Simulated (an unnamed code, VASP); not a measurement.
**One calculation of MoS2, two programs**

File INCAR:

```
  ALGO = Normal
  EDIFF = 1E-6
  ENCUT = 520
  GGA = PS
  ISIF = 2
  ISMEAR = 0
  LASPH = True
  LCHARG = False
  LREAL = False
  LWAVE = False
  NBANDS = 35
  NELM = 100
  PREC = Accurate
  SIGMA = 0.05
```

The input KPOINTS:

```
k-points
0
Gamma
  12 12 2
```

The input POSCAR:

```
MoS2
1.0
    3.1414322073      0.0000000000      0.0000000000
   -1.5707161036      2.7205600958      0.0000000000
    0.0000000000      0.0000000000     12.5788196111
Mo S
2 4
Direct
    0.3492496405      0.6825829738      0.2500000000
    0.6666666667      0.3333333333      0.7500000000
    0.3333333333      0.6666666667      0.6260538431
    0.6666666667      0.3333333333      0.1260538431
    0.3333333333      0.6666666667      0.8739461569
    0.6666666667      0.3333333333      0.3739461569
```

Input for the unnamed code:

```yaml
crystal:
  lattice:
    - [3.1414322073, 0.0, 0.0]
    - [-1.5707161036, 2.7205600958, 0.0]
    - [0.0, 0.0, 12.5788196111]
  atoms:
    - { symbol: Mo, position: [0.3492496405, 0.6825829738, 0.25] }
    - { symbol: Mo, position: [0.6666666667, 0.3333333333, 0.75] }
    - { symbol: S, position: [0.3333333333, 0.6666666667, 0.6260538431] }
    - { symbol: S, position: [0.6666666667, 0.3333333333, 0.1260538431] }
    - { symbol: S, position: [0.3333333333, 0.6666666667, 0.8739461569] }
    - { symbol: S, position: [0.6666666667, 0.3333333333, 0.3739461569] }
basis:
  ecutwfc: 420
kpoints:
  mp_grid: { grid: [12, 12, 2] }
hamiltonian:
  xc: pbesol
scf:
  occupations: { method: gaussian, width: 0.05 }
output:
  forces: true
  stress: true
  eigenvalues: true
```

Alike in both runs: task single point; functional PBEsol; k mesh 12 × 12 × 2; occupations gaussian, width 0.05 eV; no spin polarisation.

|  | VASP | unnamed code |
| --- | --- | --- |
| version | VASP 6.6.1 | unnamed code |
| potentials or method | VASP PAW PBE potentials, release 64 (Mo_sv, S) | scalar-relativistic, plane waves, PAW |
| plane-wave cutoff (eV) | 520 | 420 |
| valence electrons in the cell | 52 | 52 |

|  | VASP | unnamed code | unnamed code less VASP |
| --- | --- | --- | --- |
| gap on the k mesh at the Fermi level (eV) | 0.97 | 0.96 | -0.014 |
| least direct gap on the mesh (eV) | 1.74 | 1.74 | -0.005 |
| pressure (GPa) | 0.0 | 0.1 | +0.04 |
| traceless stress, the component that is largest in VASP (GPa) | -0.45 | -0.47 | -0.015 |
| rms of the force components (eV/Å) | 0.301 | 0.301 | +0.0002 |

VASP's potentials were made for PBE, not for PBEsol. Atom by atom the forces differ by 0.001 eV/Å (rms over components). The functional is the same, so the differences come from potentials, cutoffs and numerics.

Time and hardware:

|  | unnamed code | VASP |
| --- | --- | --- |
| wall time | 29 s | not given |
| run on | 1 thread | 1 core |
| processor | Intel Xeon Platinum 8488C (Sapphire Rapids) | AMD EPYC (Zen 3) |
| launch command | `dft run input.yaml --threads 1 --pin off --max-ram 2560MiB --backend cpu --events-out ev --progress --plain --runs-dir out` | `mpirun -np 1 vasp_std > vasp.out` |

Each time is that of a single run on a shared host, so it is rough. A time includes anything else that the run computed. The unnamed code was a development build.
